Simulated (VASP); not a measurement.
# TiAl27 in VASP: notebook

The runs below take TiAl27 through single point, with PBEsol.

Program: VASP 6.6.1. These are calculated values, not measurements. Logs are shortened: lines on timing, memory, paths and dates and some standing lists are left out, and cuts for length are marked.

## (1) The cell of the first run

The cell holds a slab with vacuum, 28 atoms: a = 8.591 Å, b = 8.591 Å, c = 15.050 Å, α = 90.00°, β = 90.00°, γ = 90.00°.

## (2) Single point, PBEsol

Contents of INCAR:

```
SYSTEM = TiAl27
  ALGO = Normal
  EDIFF = 1E-6
  ENCUT = 400
  GGA = PS
  GGA_COMPAT = .False.
  ISIF = 2
  ISMEAR = -1
  LASPH = .True.
  LCHARG = .False.
  LREAL = .False.
  LWAVE = .False.
  NBANDS = 66
  NELM = 120
  NELMDL = -8
  PREC = Accurate
  SIGMA = 0.1
```

Contents of KPOINTS:

```
k-points
0
Gamma
  1 1 1
  0 0 0
```

Contents of POSCAR:

```
TiAl27
1.0
    8.5913470000      0.0000000000      0.0000000000
    0.0000000000      8.5913470000      0.0000000000
    0.0000000000      0.0000000000     15.0500000000
Al Ti
27 1
Direct
    0.0000000000      0.0000000000      0.0664451827
    0.3333353897      0.0000000000      0.0664451827
    0.6666707793      0.0000000000      0.0664451827
    0.0000000000      0.3333353897      0.0664451827
    0.3333353897      0.3333353897      0.0664451827
    0.6666707793      0.3333353897      0.0664451827
    0.0000000000      0.6666707793      0.0664451827
    0.3333353897      0.6666707793      0.0664451827
    0.6666707793      0.6666707793      0.0664451827
    0.1547720049      0.1748619861      0.1805847176
    0.5132140513      0.1826488908      0.1757209302
    0.8480160329      0.1464031193      0.1845913621
    0.1713119025      0.5018654234      0.1859335548
    0.5269720802      0.4959059388      0.1832956811
    0.8450130113      0.4980941871      0.1834352159
    0.1672845946      0.8667092599      0.2053953488
    0.5120151706      0.8190101040      0.1894219269
    0.8514148014      0.8174503951      0.2116212625
    0.0097656398      0.0251881341      0.3175016611
    0.3580812182     -0.0061457185      0.2888172757
    0.6783802354      0.0150151076      0.3022392027
    0.0132924441      0.3359310246      0.3164916944
    0.3623296789      0.3327301295      0.2947109635
    0.6821980302      0.3506900606      0.3048770764
    0.0086365968      0.6499912063      0.3310498339
    0.3198217928      0.6355580795      0.3169368771
    0.6410287002      0.6640053067      0.3411428571
    0.8417771975      0.8402291282      0.4095016611
```

Potentials or basis: VASP PAW PBE potentials, release 64 (Al, Ti_sv).

Launch:

```
> cat potpaw_PBE.64/Al/POTCAR potpaw_PBE.64/Ti_sv/POTCAR > POTCAR
> mpirun -np 1 vasp_gam > vasp.out
```

OUTCAR:

```text
SYSTEM = TiAl27
   EDIFF = 1E-6
   ENCUT = 400
   GGA = PS
   ISIF = 2
   ISMEAR = -1
   LASPH = .True.
   LREAL = .False.
   NELM = 120
   NELMDL = -8
   PREC = Accurate

 ion  position               nearest neighbor table
   1  0.000  0.000  0.066-  12 2.54  10 2.64  16 2.78   7 2.86   3 2.86   2 2.86   4 2.86  18 2.98

   2  0.333  0.000  0.066-  11 2.75  10 2.75  16 2.78  17 2.86   8 2.86   3 2.86   5 2.86   1 2.86
                            20 3.35
   3  0.667  0.000  0.066-  11 2.63  12 2.68  17 2.76   9 2.86   1 2.86   2 2.86   6 2.86  18 3.12
[... 15 lines left out ...]
  11  0.513  0.183  0.176-   6 2.47  23 2.56   5 2.60   3 2.63  14 2.70  20 2.70   2 2.75  21 2.78
                            24 2.82  12 2.90  10 3.08  17 3.13
  12  0.848  0.146  0.185-   1 2.54  21 2.56  10 2.65  19 2.65   3 2.68   4 2.73  18 2.86   6 2.86
                            24 2.90  11 2.90  22 2.93  15 3.02
  13  0.171  0.502  0.186-  26 2.61   8 2.68   5 2.70   7 2.72  23 2.74   4 2.74  22 2.78  15 2.80
                            10 2.81  25 2.89  14 3.06  16 3.15
  14  0.527  0.496  0.183-   6 2.55  24 2.59   9 2.59  23 2.60  11 2.70  15 2.73  17 2.78   5 2.79
                             8 2.83  26 2.94  27 2.95  13 3.06
  15  0.845  0.498  0.183-   4 2.62  24 2.63   7 2.64   6 2.73  14 2.73   9 2.75  18 2.78  13 2.80
                            22 2.84  25 2.94  12 3.02  27 3.28
  16  0.167  0.867  0.205-  20 2.34  19 2.56  10 2.68  18 2.75   2 2.78   1 2.78  26 2.91  25 2.98
                            17 3.00   8 3.06   7 3.06  13 3.15
  17  0.512  0.819  0.189-  20 2.50   9 2.63   8 2.74   3 2.76  14 2.78  21 2.79   2 2.86  27 2.87
                            18 2.94  26 2.98  16 3.00  11 3.13
  18  0.851  0.817  0.212-  21 2.64  25 2.67  16 2.75  19 2.75  15 2.78   7 2.84  12 2.86  17 2.94
                            27 2.97   1 2.98  28 2.99   9 3.00   3 3.12
  19  0.010  0.025  0.318-  28 2.55  16 2.56  12 2.65  22 2.67  10 2.73  18 2.75  21 2.86  20 3.04
                            25 3.23
  20  0.358  0.994  0.289-  16 2.34  17 2.50  11 2.70  21 2.77  10 2.85  23 2.91  19 3.04  26 3.12
                             2 3.35
  21  0.678  0.015  0.302-  12 2.56  28 2.61  18 2.64  20 2.77  11 2.78  17 2.79  19 2.86  24 2.88
                            27 3.09
  22  0.013  0.336  0.316-  19 2.67  25 2.71  10 2.75  13 2.78  15 2.84  24 2.85  12 2.93  23 3.02
[... 5 lines left out ...]
  25  0.009  0.650  0.331-  28 2.47  18 2.67  26 2.68  22 2.71  13 2.89  15 2.94  16 2.98  27 3.16
                            19 3.23
  26  0.320  0.636  0.317-  13 2.61  23 2.65  25 2.68  27 2.79  16 2.91  14 2.94  17 2.98  20 3.12

  27  0.641  0.664  0.341-  28 2.51  24 2.77  26 2.79  17 2.87  14 2.95  18 2.97  21 3.09  25 3.16
                            15 3.28
  28  0.842  0.840  0.410-  25 2.47  27 2.51  19 2.55  21 2.61  18 2.99

  LATTYP: Found a simple tetragonal cell.
 ALAT       =     8.5913470000
 C/A-ratio  =     1.7517625583

  Lattice vectors:

 A1 = (   8.5913470000,   0.0000000000,   0.0000000000)
 A2 = (   0.0000000000,   8.5913470000,   0.0000000000)
 A3 = (   0.0000000000,   0.0000000000,  15.0500000000)

Analysis of symmetry for initial positions (statically):
=====================================================================
 Subroutine PRICEL returns:
 Original cell was already a primitive cell.

 Routine SETGRP: Setting up the symmetry group for a
 simple tetragonal supercell.

 Subroutine GETGRP returns: Found  1 space group operations
 (whereof  1 operations were pure point group operations)
 out of a pool of 16 trial point group operations.

The static configuration has the point symmetry C_1 .

Analysis of symmetry for dynamics (positions and initial velocities):
=====================================================================
 Subroutine PRICEL returns:
 Original cell was already a primitive cell.

 Routine SETGRP: Setting up the symmetry group for a
 simple tetragonal supercell.

 Subroutine GETGRP returns: Found  1 space group operations
 (whereof  1 operations were pure point group operations)
 out of a pool of 16 trial point group operations.

The dynamic configuration has the point symmetry C_1 .

 Subroutine INISYM returns: Found  1 space group operations
 (whereof  1 operations are pure point group operations),
 and found     1 'primitive' translations

----------------------------------------------------------------------------------------

                                     Primitive cell

  volume of cell :    1110.8592

  direct lattice vectors                    reciprocal lattice vectors
[... 65 lines left out ...]
                27          27
                28          28

----------------------------------------------------------------------------------------

 KPOINTS: k-points

Automatic generation of k-mesh.
 Grid dimensions read from file:
 generate k-points for:    1    1    1

 Generating k-lattice:

  Cartesian coordinates                     Fractional coordinates (reciprocal lattice)
     0.116396183  0.000000000  0.000000000     1.000000000  0.000000000  0.000000000
     0.000000000  0.116396183  0.000000000     0.000000000  1.000000000  0.000000000
     0.000000000  0.000000000  0.066445183     0.000000000  0.000000000  1.000000000

  Length of vectors
     0.116396183  0.116396183  0.066445183

  Shift w.r.t. Gamma in fractional coordinates (k-lattice)
     0.000000000  0.000000000  0.000000000

 Subroutine IBZKPT returns following result:
 ===========================================

 Found      1 irreducible k-points:

 Following reciprocal coordinates:
            Coordinates               Weight
  0.000000  0.000000  0.000000      1.000000
   k-points           NKPTS =      1   k-points in BZ     NKDIM =      1   number of bands    NBANDS=     66
   number of dos      NEDOS =    301   number of ions     NIONS =     28
   total plane-waves  NPLWV = 307328
   dimension x,y,z NGX =    56 NGY =   56 NGZ =   98
   dimension x,y,z NGXF=   112 NGYF=  112 NGZF=  196
   ions per type =              27   1
   NGX,Y,Z   is equivalent  to a cutoff of  10.84, 10.84, 10.83 a.u.
   NGXF,Y,Z  is equivalent  to a cutoff of  21.67, 21.67, 21.65 a.u.
 SYSTEM =  TiAl27
   PREC   = accura    normal or accurate (medium, high low for compatibility)
   ISTART =      0    job   : 0-new  1-cont  2-samecut
   ICHARG =      2    charge: 1-file 2-atom 10-const
   ISPIN  =      1    spin polarized calculation?
   LNONCOLLINEAR =      F non collinear calculations
   LSORBIT =      F    spin-orbit coupling
   LASPH  =      T    aspherical Exc in radial PAW
   ENCUT  =  400.0 eV  29.40 Ry    5.42 a.u.  14.01 14.01 24.54*2*pi/ulx,y,z
   NELM   =    120;   NELMIN=  2; NELMDL= -8     # of ELM steps
   EDIFF  = 0.1E-05   stopping-criterion for ELM
   LREAL  =      F    real-space projection
   EDIFFG = 0.1E-04   stopping-criterion for IOM
   NSW    =      0    number of steps for IOM
   IBRION =     -1    ionic relax: 0-MD 1-quasi-New 2-CG
   NFREE  =      0    steps in history (QN), initial steepest desc. (CG)
   ISIF   =      2    stress and relaxation
   ISYM   =      2    0-nonsym 1-usesym 2-fastsym
   POTIM  = 0.5000    time-step for ionic-motion
   TEBEG  =    0.0;   TEEND  =   0.0 temperature during run
   PSTRESS=    0.0 pullay stress
   NELECT =      93.0000    total number of electrons
   NUPDOWN=      -1.0000    fix difference up-down
   EMIN   =  10.00;   EMAX   =-10.00  energy-range for DOS
   EFERMI =   0.00;   METHOD = LEGACY
   ISMEAR =    -1;   SIGMA  =   0.10  broadening in eV -4-tet -1-fermi 0-gaus
   EFERMI_NEDOS =   21; number of points for ismear=-14 and -15
   IALGO  =     38    algorithm
   IMIX   =      4    mixing-type and parameters
     AMIX     =   0.40;   BMIX     =  1.00
     AMIX_MAG =   1.60;   BMIX_MAG =  1.00
  volume/ion in A,a.u.               =      39.67       267.73
  Fermi-wavevector in a.u.,A,eV,Ry     =   0.716170  1.353365  6.978421  0.512900
  Thomas-Fermi vector in A             =   1.804521
   LORBIT       =      0    0 simple, 1 ext, 2 COOP (PROOUT), +10 PAW based schemes
   GGA     = PS    functional components
   LHFCALC =     F    Hartree Fock is set to
   AEXX    =    0.0000 exact exchange contribution
   IVDW    =     0    specifies the selected vdW correction
   LEPSILON=     F    determine dielectric tensor
   LRPA    =     F    only Hartree local field effects (RPA)
 non-spin polarized calculation
  energy-cutoff  :      400.00
  volume of cell :     1110.86
 maximum number of plane-waves:     10067
   NGX = 29   NGY = 29   NGZ = 49

 number of electron      92.9999998 magnetization

 Free energy of the ion-electron system (eV)
  ---------------------------------------------------
  ext. energy  EPLUGINS =         0.00000000
  ---------------------------------------------------
  free energy    TOTEN  =      -100.00600050 eV

  energy without entropy =      -99.33445770  energy(sigma->0) =      -99.67022910

 E-fermi :   0.9574     XC(G=0):  -5.3996

 val. band max:        0.9083567492   @ k =   0.0000   0.0000   0.0000
 cond. band min:       0.9653244545   @ k =   0.0000   0.0000   0.0000
 fundamental gap:      0.0569677054
 Fermi energy:         0.9574100005

 k-point     1 :       0.0000    0.0000    0.0000
  band No.  band energies     occupation
      1     -55.7109      2.00000
      2     -32.2812      2.00000
      3     -32.0783      2.00000
      4     -32.0506      2.00000
      5      -9.4859      2.00000
      6      -7.7572      2.00000
[... 50 lines left out ...]
     57       1.9020      0.00016
     58       1.9669      0.00008
 [bands above 58 left out]

------------------------ aborting loop because EDIFF is reached ----------------------------------------

  FORCE on cell =-STRESS in cart. coord.  units (eV):
  Direction    XX          YY          ZZ          XY          YZ          ZX
  --------------------------------------------------------------------------------------
  -------------------------------------------------------------------------------------
  Total       15.7690558     16.4424351     -0.6525042     -1.5103615      0.9749128     -2.8154234
  in kB       22.7434975     23.7147034     -0.9410981     -2.1783742      1.4061037     -4.0606474
  external PRESSURE =      15.1723676 kB  Pullay stress =       0.0000000 kB

 VOLUME and BASIS-vectors are now :
 -----------------------------------------------------------------------------
  energy-cutoff  :      400.00
  volume of cell :     1110.86
      direct lattice vectors                 reciprocal lattice vectors
     8.591347000  0.000000000  0.000000000     0.116396183  0.000000000  0.000000000
     0.000000000  8.591347000  0.000000000     0.000000000  0.116396183  0.000000000
     0.000000000  0.000000000 15.050000000     0.000000000  0.000000000  0.066445183

 POSITION                                       TOTAL-FORCE (eV/Angst)
 -----------------------------------------------------------------------------------
      0.00000      0.00000      1.00000         0.126834     -0.739808     -0.076486
      2.86380      0.00000      1.00000         0.029410      0.123832      0.315870
      5.72760      0.00000      1.00000         0.266417     -0.545676      0.414339
      0.00000      2.86380      1.00000        -0.045566      0.102714     -0.346677
      2.86380      2.86380      1.00000        -0.107717      0.095044     -0.642511
      5.72760      2.86380      1.00000         0.743735      0.187244     -0.729870
[... 20 lines left out ...]
      5.50730      5.70470      5.13420        -0.346358     -0.326575     -0.800573
      7.23200      7.21870      6.16300        -0.166679      0.709333      0.298621
 -----------------------------------------------------------------------------------
    total drift:                               -0.000141      0.000174      0.000497

  FREE ENERGIE OF THE ION-ELECTRON SYSTEM (eV)
  ---------------------------------------------------
  free  energy   TOTEN  =      -100.0060005008 eV

  energy  without entropy=      -99.3344577037  energy(sigma->0) =      -99.67022910
```

Run time: 2.8 min. Hardware: 1 thread of Intel Xeon 8481C, shared host; peak memory 0.62 GiB.

Results:

* Free energy: -100.0060 eV
* Largest force: 2.772 eV/Å
* Band gap on the k mesh: zero (an odd number of electrons rules out a gap without spin polarisation)

Forces on the atoms (eV/Å):
```
Al   0.127 -0.740 -0.076
Al   0.029  0.124  0.316
Al   0.266 -0.546  0.414
Al  -0.046  0.103 -0.347
Al  -0.108  0.095 -0.643
Al   0.744  0.187 -0.730
Al   0.015  0.603  0.417
Al  -0.049  0.044  0.292
Al   0.560  0.407  0.129
Al   0.686 -0.009  0.565
Al  -0.053 -1.033  0.749
Al  -0.418  1.175 -0.018
Al  -0.261  0.044  0.084
Al  -0.849  0.860  0.314
Al   0.041  0.111  0.392
Al  -1.025 -2.073 -1.529
Al   0.383 -0.099 -0.229
Al  -0.391 -0.038 -0.292
Al   0.286  0.221  0.238
Al   0.481  1.316  0.949
Al  -0.451 -0.202  0.103
Al  -0.229  0.051 -0.112
Al  -0.424 -0.389 -0.022
Al   0.322 -0.546  0.304
Al   0.364 -0.619 -0.710
Al   0.513  0.570 -0.058
Al  -0.346 -0.327 -0.801
Ti  -0.167  0.709  0.299
```

Levels at points of the mesh, in eV from the Fermi level:
| k point | band 44 | band 45 | band 46 | band 47 | band 48 | band 49 |
| --- | --- | --- | --- | --- | --- | --- |
| (0.00, 0.00, 0.00) | -0.39 | -0.25 | -0.05 | 0.01 | 0.10 | 0.16 |

Caveat: the k points lie up to 0.73 Å⁻¹ apart, too coarse for converged energies and pressures of a metal; there is no dipole correction, which matters where the two faces differ; the PAW data sets were made with another functional, which shifts forces and pressure a little.

## (3) Single point, PBEsol

Contents of INCAR:

```
PREC = Accurate
ENCUT = 400
EDIFF = 1E-6
ISMEAR = -1
SIGMA = 0.1
LREAL = False
LASPH = True
NELM = 120
ALGO = Normal
ISIF = 2
LWAVE = False
LCHARG = True
GGA = PS
LELF = True
LVHAR = True
NBANDS = 66
GGA_COMPAT = False
NELMDL = -8
```

Contents of KPOINTS:

```
Automatic mesh
0
Gamma
  1 1 1
```

Contents of POSCAR:

```
TiAl27
1.0
    8.5913470000      0.0000000000      0.0000000000
    0.0000000000      8.5913470000      0.0000000000
    0.0000000000      0.0000000000     15.0500000000
Al Ti
27 1
Direct
    0.0000000000      0.0000000000      0.0664451827
    0.3333353897      0.0000000000      0.0664451827
    0.6666707793      0.0000000000      0.0664451827
    0.0000000000      0.3333353897      0.0664451827
    0.3333353897      0.3333353897      0.0664451827
    0.6666707793      0.3333353897      0.0664451827
    0.0000000000      0.6666707793      0.0664451827
    0.3333353897      0.6666707793      0.0664451827
    0.6666707793      0.6666707793      0.0664451827
    0.1993866620      0.1743614825      0.1892823920
    0.5000845618      0.1791802845      0.1890299003
    0.8348399849      0.1787030602      0.1707308970
    0.1784469886      0.4892131583      0.1908239203
    0.5152975430      0.5185566361      0.1813289037
    0.8606333791      0.4853720843      0.1759534884
    0.1473342888      0.8230257723      0.1957342193
    0.5076386741      0.8375985745      0.1880531561
    0.8340368513      0.8335829061      0.1795880399
   -0.0010359260      0.0291223251      0.2942259136
    0.3339057310      0.0093466135      0.2904784053
    0.6794743595      0.0293551174      0.2907508306
    0.0098121983      0.3533904520      0.3111694352
    0.3760760682      0.3270965542      0.3360930233
    0.6803356912      0.3558114927      0.2941129568
   -0.0001047566      0.6540883519      0.2964186047
    0.3535534067      0.6921499039      0.2964784053
    0.6581738580      0.6829080469      0.2950166113
    0.8625422765      0.8448034982      0.3903654485
```

Potentials or basis: VASP PAW PBE potentials, release 64 (Al, Ti_sv).

Launch:

```
> cat potpaw_PBE.64/Al/POTCAR potpaw_PBE.64/Ti_sv/POTCAR > POTCAR
> mpirun -np 1 vasp_gam > vasp.out
```

Run time: 3.4 min. Hardware: 1 thread of Intel Xeon 8481C, shared host; peak memory 0.62 GiB.

Results (log left out):

```
Free energy            : -100.0139 eV
Largest force          : 2.134 eV/Å
Band gap on the k mesh : zero (an odd number of electrons rules out a gap without spin polarisation)
```

Forces on the atoms (eV/Å):
```
Al   0.315 -0.141  0.423
Al   0.005 -0.249  0.286
Al  -0.048 -0.158  0.266
Al   1.272 -0.357 -0.882
Al   0.089  0.353 -0.465
Al  -0.437  0.324 -0.319
Al   0.180  0.129 -0.049
Al  -0.313  0.029  0.404
Al   0.682  0.246 -0.002
Al  -1.892  0.774 -0.612
Al   0.421  0.258 -0.733
Al   0.259 -0.565  1.003
Al   0.604  0.367 -0.377
Al  -0.798 -0.992  0.160
Al  -1.262  1.155  0.591
Al   0.718  0.797 -1.174
Al   0.103  0.917 -1.554
Al   0.027  0.112  0.801
Al   0.468  0.874 -0.774
Al   0.420 -0.921  1.096
Al   0.137 -0.618  0.499
Al  -0.236 -0.843  0.166
Al  -0.272  0.183 -0.411
Al   0.485 -0.161  0.039
Al  -0.225 -0.686  0.132
Al  -0.887 -0.598  0.588
Al   1.274 -0.250  0.722
Ti  -1.092  0.022  0.176
```

Levels at points of the mesh, in eV from the Fermi level:
| k point | band 44 | band 45 | band 46 | band 47 | band 48 | band 49 |
| --- | --- | --- | --- | --- | --- | --- |
| (0.00, 0.00, 0.00) | -0.36 | -0.27 | -0.13 | 0.02 | 0.07 | 0.32 |

Caveat: the k points lie up to 0.73 Å⁻¹ apart, too coarse for converged energies and pressures of a metal; there is no dipole correction, which matters where the two faces differ; the PAW data sets were made with another functional, which shifts forces and pressure a little.

The gap in the log of VASP goes by the Fermi energy; the results here count the filled bands.